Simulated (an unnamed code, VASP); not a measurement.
## HC12: VASP beside the unnamed code

```
C H
1.0
     4.88927    0.00000    0.00000
    -2.44463    6.77393    0.00000
     0.00000    0.00000   22.76841
C H
24 2
Direct
  0.40208 0.30416 0.17568
  0.40208 0.80416 0.17568
  0.90208 0.30416 0.17568
  0.90208 0.80416 0.17568
  0.16304 0.32608 0.20598
  0.16304 0.82608 0.20598
  0.66304 0.32608 0.20598
  0.66304 0.82608 0.20598
  0.18464 0.36928 0.26663
  0.18464 0.86928 0.26663
  0.68464 0.36928 0.26663
  0.68464 0.86928 0.26663
  0.44616 0.39233 0.29605
  0.44616 0.89233 0.29605
  0.94616 0.39233 0.29605
  0.94616 0.89233 0.29605
  0.47156 0.44313 0.35911
  0.47156 0.94313 0.35911
  0.97156 0.44313 0.35911
  0.97156 0.94313 0.35911
  0.23270 0.46540 0.38511
  0.23270 0.96540 0.38511
  0.73270 0.46540 0.38511
  0.73270 0.96540 0.38511
  0.23270 0.83703 0.46110
  0.23270 0.09378 0.46110
```

Alike in both runs: task single point; functional LDA; k mesh 6 × 4 × 1; occupations gaussian, width 0.05 eV; no spin polarisation.

|  | VASP | unnamed code |
| --- | --- | --- |
| version | VASP 6.6.1 | unnamed code |
| potentials or method | VASP PAW LDA potentials, release 64 (C, H) | scalar-relativistic, plane waves, PAW |
| plane-wave cutoff (eV) | 520 | 420 |
| valence electrons in the cell | 98 | 98 |

```csv
,VASP,unnamed code,unnamed code less VASP
gap on the k mesh at the Fermi level (eV),none,none,-
rms of the force components (eV/Å),1.192,1.197,+0.0053
```

The unnamed code warns that its potentials were made for another functional, while VASP's fit it. LDA's correlation is that of Perdew and Zunger in VASP and of Perdew and Wang (1992) in the unnamed code. Atom by atom the forces differ by 0.024 eV/Å (rms over components). A gap of «none» marks a metal or a gap that the smearing closes.

Run times:

- unnamed code: 85 s of wall time on 2 threads of an Arm Neoverse N1, started by `dft run input.yaml --threads 2 --pin off --max-ram 6144MiB --backend cpu --events-out ev --progress --plain --runs-dir out`.

Each run was timed once on a shared host, so it is rough. A time includes anything else that the run computed. The unnamed code was a development build. These times show the scale of the cost.
